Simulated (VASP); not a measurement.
Input of a VASP 6.6.1 run:

INCAR

```
SYSTEM = Al3GaN4
  PREC = Accurate
  ENCUT = 520
  EDIFF = 1E-6
  ISMEAR = 0
  SIGMA = 0.01
  LREAL = .FALSE.
  LASPH = .TRUE.
  NELM = 60
  ALGO = Normal
  ISIF = 2
  LWAVE = .FALSE.
  LCHARG = .TRUE.
  GGA = PE
  LELF = .TRUE.
  LVHAR = .TRUE.
  NBANDS = 31
```

File KPOINTS:

```
Automatic mesh
0
G
  6 6 2
  0 0 0
```

The input POSCAR:

```
Al3GaN4
1.0
    3.0776913225      0.0000000000      0.0000000000
    0.0000000000      3.0776913225      0.0000000000
    0.0000000000      0.0000000000      8.6798805841
Al N Ga
3 4 1
Direct
    0.0000000000      0.0000000000      0.7541770748
    0.5000000000      0.5000000000      0.0000000000
    0.0000000000      0.0000000000      0.2458229252
    0.0000000000      0.5000000000      0.8769712396
    0.5000000000      0.0000000000      0.1230287604
    0.0000000000      0.5000000000      0.3671984909
    0.5000000000      0.0000000000      0.6328015091
    0.5000000000      0.5000000000      0.5000000000
```

Potentials or basis: VASP PAW PBE potentials, release 64 (Al, N, Ga_d).

Command:

```sh
$ cat potpaw_PBE.64/Al/POTCAR potpaw_PBE.64/N/POTCAR potpaw_PBE.64/Ga_d/POTCAR > POTCAR
$ mpirun -np 1 vasp_std > vasp.out
```

(1) Predict the largest force.

(2) What does it give for the pressure?

(3) Predict the band gap on the k mesh.

## Answers

(1) 0.025 eV/Å.

(2) 13.0 GPa.

(3) 3.27 eV (least direct gap 3.40 eV).

Caveat: the cell stands under pressure.

Run time: the PBE single point behind this (8 atoms in its input) took 24 s of wall time on one MPI rank of Intel Xeon 6975P-C (Granite Rapids). The host was shared with other jobs, which can slow a run.
